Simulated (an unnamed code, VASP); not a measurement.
## One calculation of SrRu3, two programs

```
CELL_PARAMETERS angstrom
4.05589 -0.02028 0.00000
-0.02028 4.05589 0.00000
0.00000 0.00000 4.05589
ATOMIC_POSITIONS crystal
Sr 0.00000 0.00000 0.00000
Ru 0.00000 0.50000 0.50000
Ru 0.50000 0.50000 0.00000
Ru 0.50000 0.00000 0.50000
```

Change from the starting cell: strain e6 = -0.01, atoms carried along.

Alike in both runs: task single point; functional PBEsol; k mesh 8 × 8 × 8; occupations gaussian, width 0.05 eV; no spin polarisation.

```csv
,VASP,unnamed code
version,VASP 6.6.1,unnamed code
potentials or method,"VASP PAW PBE potentials, release 64 (Sr_sv, Ru_pv)","scalar-relativistic, plane waves, PAW"
plane-wave cutoff (eV),500,420
valence electrons in the cell,52,58
```

VASP gave:

| Quantity | Value |
| --- | --- |
| pressure (GPa) | 0.7 |
| traceless stress, the component that is largest in VASP (GPa) | 0.44 |

Problem. Which values does the unnamed code return?

Solution. Pressure (GPa): 0.0; traceless stress, the component that is largest in VASP (GPa): 0.43.

VASP's potentials were made for PBE, not for PBEsol. With one functional, cell and mesh, what is left measures potentials, basis and numerics. VASP's potentials hold 52 valence electrons a cell and the unnamed code's 58, so a difference there can come from the potentials and not from the codes.
